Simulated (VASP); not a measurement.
# Re4RuW (P6/mmm) in VASP: a series of runs

The runs below take Re4RuW through single point, relaxation of cell and atoms, with PBE.

Program: VASP 6.6.1. These are calculated values, not measurements. Logs are shortened: lines on timing, memory, paths and dates and some standing lists are left out, and cuts for length are marked.

### 1 The cell of the first run

The structure is hexagonal, space group P6/mmm (No. 191). Conventional cell: a = 4.371 Å, b = 4.371 Å, c = 5.574 Å, α = 90.00°, β = 90.00°, γ = 120.00°. Within 3.3 Å of Re (site symmetry 3m) lie 5 Re at 2.52 to 2.91 Å and 3 W at 2.85 Å and 3 Ru at 2.91 Å. Within 3.7 Å of Ru (site symmetry 6/mmm) lie 2 W at 2.79 Å and 12 Re at 2.91 Å. W (site symmetry 6/mmm) has 2 Ru at 2.79 Å and 12 Re at 2.85 Å within 3.7 Å.

The cell was generated, and may not be a known phase.

### 2 Single point, PBE

Input file INCAR:

```
SYSTEM = Re4RuW
  PREC = Accurate
  ENCUT = 520
  EDIFF = 1E-6
  ISMEAR = 0
  SIGMA = 0.1
  LREAL = .FALSE.
  LASPH = .TRUE.
  NELM = 100
  ALGO = Fast
  ISIF = 2
  LWAVE = .FALSE.
  LCHARG = .FALSE.
  GGA = PE
  NBANDS = 37
```

Input file KPOINTS:

```
Automatic mesh
0
G
  6 6 2
  0 0 0
```

Input file POSCAR:

```
Re4RuW
1.0
    4.3713488550      0.0000000000      0.0000000000
   -2.1856744275      3.7856991573      0.0000000000
    0.0000000000      0.0000000000      5.5740471540
Re Ru W
4 1 1
Direct
    0.3333333333      0.6666666667      0.2392365577
    0.3333333333      0.6666666667      0.7607634423
    0.6666666667      0.3333333333      0.7607634423
    0.6666666667      0.3333333333      0.2392365577
    0.0000000000      0.0000000000      0.5000000000
    0.0000000000      0.0000000000      0.0000000000
```

Potentials or basis: VASP PAW PBE potentials, release 64 (Re, Ru_pv, W_sv).

Started as:

```sh
$ cat potpaw_PBE.64/Re/POTCAR potpaw_PBE.64/Ru_pv/POTCAR potpaw_PBE.64/W_sv/POTCAR > POTCAR
$ mpirun -np 1 vasp_std > vasp.out
```

OUTCAR:

```text
SYSTEM = Re4RuW
   PREC = Accurate
   ENCUT = 520
   EDIFF = 1E-6
   ISMEAR = 0
   LREAL = .FALSE.
   LASPH = .TRUE.
   NELM = 100
   ISIF = 2
   GGA = PE

 ion  position               nearest neighbor table
   1  0.333  0.667  0.239-   4 2.52   4 2.52   4 2.52   2 2.67   6 2.85   6 2.85   6 2.85   2 2.91
                             5 2.91   5 2.91   5 2.91
   2  0.333  0.667  0.761-   3 2.52   3 2.52   3 2.52   1 2.67   6 2.85   6 2.85   6 2.85   1 2.91
                             5 2.91   5 2.91   5 2.91
   3  0.667  0.333  0.761-   2 2.52   2 2.52   2 2.52   4 2.67   6 2.85   6 2.85   6 2.85   4 2.91
                             5 2.91   5 2.91   5 2.91
   4  0.667  0.333  0.239-   1 2.52   1 2.52   1 2.52   3 2.67   6 2.85   6 2.85   6 2.85   3 2.91
                             5 2.91   5 2.91   5 2.91
   5  0.000  0.000  0.500-   6 2.79   6 2.79   1 2.91   4 2.91   3 2.91   2 2.91   4 2.91   1 2.91
                             3 2.91   2 2.91   1 2.91   4 2.91   3 2.91   2 2.91
   6  0.000  0.000  0.000-   5 2.79   5 2.79   2 2.85   3 2.85   1 2.85   4 2.85   3 2.85   2 2.85
                             1 2.85   4 2.85   2 2.85   3 2.85   1 2.85   4 2.85

  LATTYP: Found a hexagonal cell.
 ALAT       =     4.3713488550
 C/A-ratio  =     1.2751320791

  Lattice vectors:

 A1 = (   4.3713488550,   0.0000000000,   0.0000000000)
 A2 = (  -2.1856744275,   3.7856991573,   0.0000000000)
 A3 = (   0.0000000000,   0.0000000000,   5.5740471540)

Analysis of symmetry for initial positions (statically):
=====================================================================
 Subroutine PRICEL returns:
 Original cell was already a primitive cell.

 Routine SETGRP: Setting up the symmetry group for a
 hexagonal supercell.

 Subroutine GETGRP returns: Found 24 space group operations
 (whereof 24 operations were pure point group operations)
 out of a pool of 24 trial point group operations.

The static configuration has the point symmetry D_6h.

Analysis of symmetry for dynamics (positions and initial velocities):
=====================================================================
 Subroutine PRICEL returns:
 Original cell was already a primitive cell.

 Routine SETGRP: Setting up the symmetry group for a
 hexagonal supercell.

 Subroutine GETGRP returns: Found 24 space group operations
 (whereof 24 operations were pure point group operations)
 out of a pool of 24 trial point group operations.

The dynamic configuration has the point symmetry D_6h.

 Subroutine INISYM returns: Found 24 space group operations
 (whereof 24 operations are pure point group operations),
 and found     1 'primitive' translations

----------------------------------------------------------------------------------------

                                     Primitive cell

  volume of cell :      92.2427

  direct lattice vectors                    reciprocal lattice vectors
     4.371348855  0.000000000  0.000000000     0.228762342  0.132075999  0.000000000
    -2.185674427  3.785699157  0.000000000     0.000000000  0.264151999  0.000000000
     0.000000000  0.000000000  5.574047154     0.000000000  0.000000000  0.179402860

  length of vectors
     4.371348855  4.371348855  5.574047154     0.264151999  0.264151999  0.179402860

  position of ions in fractional coordinates (direct lattice)
     0.333333333  0.666666667  0.239236558
     0.333333333  0.666666667  0.760763442
     0.666666667  0.333333333  0.760763442
     0.666666667  0.333333333  0.239236558
     0.000000000  0.000000000  0.500000000
     0.000000000  0.000000000  0.000000000

  ion indices of the primitive-cell ions
   primitive index   ion index
                 1           1
                 2           2
                 3           3
                 4           4
                 5           5
                 6           6

----------------------------------------------------------------------------------------

 KPOINTS: Automatic mesh

Automatic generation of k-mesh.
 Grid dimensions read from file:
 generate k-points for:    6    6    2

 Generating k-lattice:

  Cartesian coordinates                     Fractional coordinates (reciprocal lattice)
     0.038127057  0.022012667  0.000000000     0.166666667  0.000000000  0.000000000
     0.000000000  0.044025333  0.000000000     0.000000000  0.166666667  0.000000000
     0.000000000  0.000000000  0.089701430     0.000000000  0.000000000  0.500000000

  Length of vectors
     0.044025333  0.044025333  0.089701430

  Shift w.r.t. Gamma in fractional coordinates (k-lattice)
     0.000000000  0.000000000  0.000000000

 Subroutine IBZKPT returns following result:
 ===========================================

 Found     14 irreducible k-points:

 Following reciprocal coordinates:
            Coordinates               Weight
  0.000000  0.000000  0.000000      1.000000
  0.166667  0.000000  0.000000      6.000000
  0.333333  0.000000  0.000000      6.000000
  0.500000  0.000000  0.000000      3.000000
  0.166667  0.166667  0.000000      6.000000
  0.333333  0.166667  0.000000     12.000000
  0.333333  0.333333  0.000000      2.000000
  0.000000  0.000000  0.500000      1.000000
  0.166667  0.000000  0.500000      6.000000
  0.333333  0.000000  0.500000      6.000000
  0.500000  0.000000  0.500000      3.000000
  0.166667  0.166667  0.500000      6.000000
  0.333333  0.166667  0.500000     12.000000
  0.333333  0.333333  0.500000      2.000000
   k-points           NKPTS =     14   k-points in BZ     NKDIM =     14   number of bands    NBANDS=     37
   number of dos      NEDOS =    301   number of ions     NIONS =      6
   total plane-waves  NPLWV =  54432
   dimension x,y,z NGX =    36 NGY =   36 NGZ =   42
   dimension x,y,z NGXF=    72 NGYF=   72 NGZF=   84
   ions per type =               4   1   1
   NGX,Y,Z   is equivalent  to a cutoff of  13.69, 13.69, 12.53 a.u.
   NGXF,Y,Z  is equivalent  to a cutoff of  27.38, 27.38, 25.05 a.u.
 SYSTEM =  Re4RuW
   PREC   = accura    normal or accurate (medium, high low for compatibility)
   ISTART =      0    job   : 0-new  1-cont  2-samecut
   ICHARG =      2    charge: 1-file 2-atom 10-const
   ISPIN  =      1    spin polarized calculation?
   LNONCOLLINEAR =      F non collinear calculations
   LSORBIT =      F    spin-orbit coupling
   LASPH  =      T    aspherical Exc in radial PAW
   ENCUT  =  520.0 eV  38.22 Ry    6.18 a.u.   8.13  8.13 10.36*2*pi/ulx,y,z
   NELM   =    100;   NELMIN=  2; NELMDL= -5     # of ELM steps
   EDIFF  = 0.1E-05   stopping-criterion for ELM
   LREAL  =      F    real-space projection
   EDIFFG = 0.1E-04   stopping-criterion for IOM
   NSW    =      0    number of steps for IOM
   IBRION =     -1    ionic relax: 0-MD 1-quasi-New 2-CG
   NFREE  =      0    steps in history (QN), initial steepest desc. (CG)
   ISIF   =      2    stress and relaxation
   ISYM   =      2    0-nonsym 1-usesym 2-fastsym
   POTIM  = 0.5000    time-step for ionic-motion
   TEBEG  =    0.0;   TEEND  =   0.0 temperature during run
   PSTRESS=    0.0 pullay stress
   NELECT =      56.0000    total number of electrons
   NUPDOWN=      -1.0000    fix difference up-down
   EMIN   =  10.00;   EMAX   =-10.00  energy-range for DOS
   EFERMI =   0.00;   METHOD = LEGACY
   ISMEAR =     0;   SIGMA  =   0.10  broadening in eV -4-tet -1-fermi 0-gaus
   EFERMI_NEDOS =   21; number of points for ismear=-14 and -15
   IALGO  =     68    algorithm
   IMIX   =      4    mixing-type and parameters
     AMIX     =   0.40;   BMIX     =  1.00
     AMIX_MAG =   1.60;   BMIX_MAG =  1.00
  volume/ion in A,a.u.               =      15.37       103.75
  Fermi-wavevector in a.u.,A,eV,Ry     =   1.386203  2.619543 26.144387  1.921558
  Thomas-Fermi vector in A             =   2.510541
   LORBIT       =      0    0 simple, 1 ext, 2 COOP (PROOUT), +10 PAW based schemes
   GGA     = PE    functional components
   LHFCALC =     F    Hartree Fock is set to
   AEXX    =    0.0000 exact exchange contribution
   IVDW    =     0    specifies the selected vdW correction
   LEPSILON=     F    determine dielectric tensor
   LRPA    =     F    only Hartree local field effects (RPA)
 non-spin polarized calculation
 RMM-DIIS sequential band-by-band and
 Gauss-broadening in eV      SIGMA  =   0.10
  energy-cutoff  :      520.00
  volume of cell :       92.24
 maximum number of plane-waves:      2500
 NGX is ok and might be reduce to    36

 number of electron      55.9999991 magnetization

 Free energy of the ion-electron system (eV)
  ---------------------------------------------------
  ext. energy  EPLUGINS =         0.00000000
  ---------------------------------------------------
  free energy    TOTEN  =       -70.64152359 eV

  energy without entropy =      -70.62382347  energy(sigma->0) =      -70.63267353

 E-fermi :   8.6981     XC(G=0): -13.4866

 val. band max:        8.6397548935   @ k =   0.1667   0.0000   0.5000
 cond. band min:       8.7516540186   @ k =   0.3333   0.1667   0.0000
 fundamental gap:      0.1118991251
 Fermi energy:         8.6980865436

 k-point     1 :       0.0000    0.0000    0.0000
  band No.  band energies     occupation
      1     -65.1984      2.00000
      2     -33.7744      2.00000
      3     -33.7142      2.00000
      4     -33.7142      2.00000
      5     -29.4068      2.00000
      6     -29.3951      2.00000
[... 29 lines left out ...]
     36      13.3840      0.00000
     37      13.6959      0.00000

 k-point     2 :       0.1667    0.0000    0.0000
  band No.  band energies     occupation
      1     -65.1984      2.00000
      2     -33.7740      2.00000
      3     -33.7148      2.00000
      4     -33.7143      2.00000
      5     -29.4060      2.00000
      6     -29.3966      2.00000
[... 29 lines left out ...]
     36      12.3325      0.00000
     37      13.0600      0.00000
[... 438 lines left out ...]
     36      11.4391      0.00000
     37      12.9070      0.00000

 k-point    14 :       0.3333    0.3333    0.5000
  band No.  band energies     occupation
      1     -65.1982      2.00000
      2     -33.7606      2.00000
      3     -33.7153      2.00000
      4     -33.7153      2.00000
      5     -29.4252      2.00000
      6     -29.3981      2.00000
[... 29 lines left out ...]
     36      11.5412      0.00000
     37      12.2514      0.00000

------------------------ aborting loop because EDIFF is reached ----------------------------------------

  FORCE on cell =-STRESS in cart. coord.  units (eV):
  Direction    XX          YY          ZZ          XY          YZ          ZX
  --------------------------------------------------------------------------------------
  -------------------------------------------------------------------------------------
  Total       -0.3478341     -0.3478341      0.0058862      0.0000000      0.0000000      0.0000000
  in kB       -6.0415793     -6.0415793      0.1022377      0.0000000      0.0000000      0.0000000
  external PRESSURE =      -3.9936403 kB  Pullay stress =       0.0000000 kB

 VOLUME and BASIS-vectors are now :
 -----------------------------------------------------------------------------
  energy-cutoff  :      520.00
  volume of cell :       92.24
      direct lattice vectors                 reciprocal lattice vectors
     4.371348855  0.000000000  0.000000000     0.228762342  0.132075999  0.000000000
    -2.185674427  3.785699157  0.000000000     0.000000000  0.264151999  0.000000000
     0.000000000  0.000000000  5.574047154     0.000000000  0.000000000  0.179402860

 POSITION                                       TOTAL-FORCE (eV/Angst)
 -----------------------------------------------------------------------------------
     -0.00000      2.52380      1.33352         0.000000      0.000000     -0.029976
     -0.00000      2.52380      4.24053         0.000000     -0.000000      0.029976
      2.18567      1.26190      4.24053        -0.000000     -0.000000      0.029976
      2.18567      1.26190      1.33352        -0.000000      0.000000     -0.029976
      0.00000      0.00000      2.78702        -0.000000      0.000000      0.000000
      0.00000      0.00000      0.00000        -0.000000      0.000000      0.000000
 -----------------------------------------------------------------------------------
    total drift:                                0.000000      0.000000     -0.000000

  FREE ENERGIE OF THE ION-ELECTRON SYSTEM (eV)
  ---------------------------------------------------
  free  energy   TOTEN  =       -70.6415235901 eV

  energy  without entropy=      -70.6238234663  energy(sigma->0) =      -70.63267353
```

Run time: 1.9 min. Hardware: 1 thread of Intel Xeon Platinum 8259CL at 2.50GHz (Skylake/Cascade Lake), shared host; peak memory 0.25 GiB.

What came out:

```yaml
Free_energy: -70.6415 eV
Pressure: -0.4 GPa
Largest_force: 0.030 eV/Å
Band_gap_on_the_k_mesh: zero (bands 28 and 29 overlap by 0.87 eV)
```

Forces in eV/Å, atoms in the order of the input:
```
Re   0.000  0.000 -0.030
Re   0.000  0.000  0.030
Re   0.000  0.000  0.030
Re   0.000  0.000 -0.030
Ru   0.000  0.000  0.000
W    0.000  0.000  0.000
```

Caveat: the k points lie up to 0.56 Å⁻¹ apart, too coarse for converged energies and pressures of a metal; spin-orbit coupling is left out, which moves the levels of the heavy elements.

### 3 Single point, PBE

This run uses another cell than the first one, of 16.26 Å³/atom.

Input file INCAR:

```
  ALGO = Normal
  EDIFF = 1E-6
  ENCUT = 520
  GGA = PE
  ISIF = 2
  ISMEAR = 0
  LASPH = T
  LCHARG = F
  LREAL = F
  LWAVE = F
  NBANDS = 37
  NELM = 100
  PREC = Accurate
  SIGMA = 0.1
```

Input file KPOINTS:

```
k-points
0
Gamma
  6 6 2
```

Input file POSCAR:

```
Re4RuW
1.0
    3.5378099600      0.0000000000      0.0000000000
   -1.7689049800      3.0638333000      0.0000000000
    0.0000000000      0.0000000000      9.0028218900
Re Ru W
4 1 1
Direct
    0.3333333300      0.6666666700      0.3689359500
    0.3333333300      0.6666666700      0.6310640500
    0.6666666700      0.3333333300      0.6310640500
    0.6666666700      0.3333333300      0.3689359500
    0.0000000000      0.0000000000      0.5000000000
    0.0000000000      0.0000000000      0.0000000000
```

Potentials or basis: VASP PAW PBE potentials, release 64 (Re, Ru_pv, W_sv).

Started as:

```sh
$ cat potpaw_PBE.64/Re/POTCAR potpaw_PBE.64/Ru_pv/POTCAR potpaw_PBE.64/W_sv/POTCAR > POTCAR
$ mpirun -np 1 vasp_std > vasp.out
```

It took 89 s on 1 thread of Intel Xeon Platinum 8259CL at 2.50GHz (Skylake/Cascade Lake), shared host; peak memory 0.24 GiB.

Results (log left out):

- Free energy: -34.4913 eV
- Pressure: 175.5 GPa
- Largest force: 14.275 eV/Å
- Band gap on the k mesh: zero (bands 28 and 29 overlap by 0.87 eV)

Forces on the atoms (eV/Å):
```
Re    0.000   0.000 -14.275
Re    0.000   0.000  14.275
Re    0.000   0.000  14.275
Re    0.000   0.000 -14.275
Ru    0.000   0.000   0.000
W     0.000   0.000   0.000
```

Stress tensor (GPa, compression positive):
```
220.56   0.00   0.00
  0.00 220.56   0.00
  0.00   0.00  85.29
```

Levels at points of the mesh, in eV from the Fermi level:
```tsv
k point	band 25	band 26	band 27	band 28	band 29	band 30	band 31	band 32
(0.00, 0.00, 0.00)	-0.81	-0.81	-0.35	-0.33	-0.33	-0.32	-0.32	0.27
(0.50, 0.00, 0.00)	-0.78	-0.45	-0.31	0.53	0.68	0.97	1.01	1.27
(0.00, 0.00, 0.50)	-0.81	-0.81	-0.41	-0.41	-0.26	-0.26	0.24	0.36
(0.50, 0.00, 0.50)	-0.46	-0.38	-0.21	-0.11	0.32	0.37	0.77	1.22
```

Caveat: atoms lie so close that the PAW spheres overlap strongly, which falsifies energies and pressures; the stress differs along the axes, from 85 to 221 GPa; spin-orbit coupling is left out, which moves the levels of the heavy elements; forces of over 1 eV/Å act on the atoms, so gaps and moduli don't describe the material at rest.

### 4 Single point, PBE

This run uses another cell than the first one, of 15.27 Å³/atom.

Input file INCAR:

```
SYSTEM = Re4RuW
PREC = Accurate
ENCUT = 520
EDIFF = 1E-7
ISMEAR = 0
SIGMA = 0.1
LREAL = .False.
LASPH = .True.
NELM = 80
ALGO = Fast
ISIF = 2
LWAVE = .False.
LCHARG = .False.
GGA = PE
NBANDS = 37
```

Input file KPOINTS:

```
Automatic mesh
0
Gamma
  6 6 4
  0 0 0
```

Input file POSCAR:

```
Re4RuW
1.0
    4.3895706999      0.0000000000      0.0000000000
   -2.1947853499      3.8014797378      0.0000000000
    0.0000000000      0.0000000000      5.4913067532
Re Ru W
4 1 1
Direct
    0.3333333333      0.6666666667      0.2444363136
    0.3333333333      0.6666666667      0.7555636864
    0.6666666667      0.3333333333      0.7555636864
    0.6666666667      0.3333333333      0.2444363136
    0.0000000000      0.0000000000      0.5000000000
    0.0000000000      0.0000000000      0.0000000000
```

Started as:

```sh
$ cat potpaw_PBE.64/Re/POTCAR potpaw_PBE.64/Ru_pv/POTCAR potpaw_PBE.64/W_sv/POTCAR > POTCAR
$ mpirun -np 1 vasp_std > vasp.out
```

It took 3.3 min on 1 thread of Intel Xeon Platinum 8259CL at 2.50GHz (Skylake/Cascade Lake), shared host; peak memory 0.27 GiB.

The run converged. Its results:

```yaml
Free_energy: -70.8988 eV
Pressure: -0.4 GPa
Largest_force: 0.020 eV/Å
Band_gap_on_the_k_mesh: zero (bands 28 and 29 overlap by 0.88 eV)
```

Forces on the atoms (eV/Å):
```
Re   0.000  0.000 -0.020
Re   0.000  0.000  0.020
Re   0.000  0.000  0.020
Re   0.000  0.000 -0.020
Ru   0.000  0.000  0.000
W    0.000  0.000  0.000
```

Stress tensor (GPa, compression positive):
```
-0.59  0.00  0.00
 0.00 -0.59  0.00
 0.00  0.00  0.05
```

Levels at points of the mesh, in eV from the Fermi level:
```csv
k point,band 25,band 26,band 27,band 28,band 29,band 30,band 31,band 32
"(0.00, 0.00, 0.00)",-0.88,-0.81,-0.81,-0.11,-0.11,0.03,0.03,2.49
"(0.50, 0.00, 0.00)",-0.74,-0.36,-0.18,0.33,1.05,1.05,1.95,2.06
"(0.00, 0.00, 0.50)",-0.60,-0.46,-0.35,0.05,0.05,0.05,0.81,0.84
"(0.50, 0.00, 0.50)",-1.27,-1.26,-0.56,-0.28,0.37,0.59,0.86,1.67
```

Caveat: spin-orbit coupling is left out, which moves the levels of the heavy elements.

(Continued in part 2 of 2.)

The gap in the log of VASP goes by the Fermi energy; the results here count the filled bands.